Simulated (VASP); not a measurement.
Set up this calculation in VASP 6.6.1, as the native input.

* Task: single point
* Functional: PBEsol
* Potentials or basis: VASP PAW PBE potentials, release 64 (Sc_sv, Al)
* Cutoff: 500 eV
* k mesh: 7 × 7 × 7
* Occupations: fermi-dirac, width 0.15 eV
* Spin: no spin polarisation
* Dipole correction: no
* Further INCAR settings: ALGO = Normal; EDIFF = 1e-06; NBANDS = 18

The structure of ScAl3 lies in POSCAR:

```
ScAl3
1.0
   -2.0128000000      2.0128000000      4.4232000000
    2.0128000000     -2.0128000000      4.4232000000
    2.0128000000      2.0128000000     -4.4232000000
Sc Al
1 3
Direct
    0.0000000000      0.0000000000      0.0000000000
    0.7500000000      0.2500000000      0.5000000000
    0.2500000000      0.7500000000      0.5000000000
    0.5000000000      0.5000000000      0.0000000000
```

The input as run:

INCAR

```
PREC = Accurate ; ENCUT = 500
EDIFF = 1E-6 ; ISMEAR = -1
SIGMA = 0.15 ; LREAL = F
LASPH = T ; NELM = 120
ALGO = Normal ; ISIF = 2
LWAVE = F ; LCHARG = T
GGA = PS ; LELF = T
LVHAR = T ; NBANDS = 18
GGA_COMPAT = F
```

KPOINTS

```
regular mesh
0
Gamma
  7 7 7
```

Potentials or basis: VASP PAW PBE potentials, release 64 (Sc_sv, Al).

Command:

```console
$ cat potpaw_PBE.64/Sc_sv/POTCAR potpaw_PBE.64/Al/POTCAR > POTCAR
$ mpirun -np 1 vasp_std > vasp.out
```

It gave:

| Quantity | Value |
| --- | --- |
| Pressure | -2.2 GPa |
| Band gap on the k mesh | zero (bands 10 and 11 overlap by 2.11 eV) |

Caveat: the PAW data sets were made with another functional, which shifts forces and pressure a little.

Run time: 51 s on 1 thread of Intel Xeon 8481C, on a shared host, peak memory 0.26 GiB.
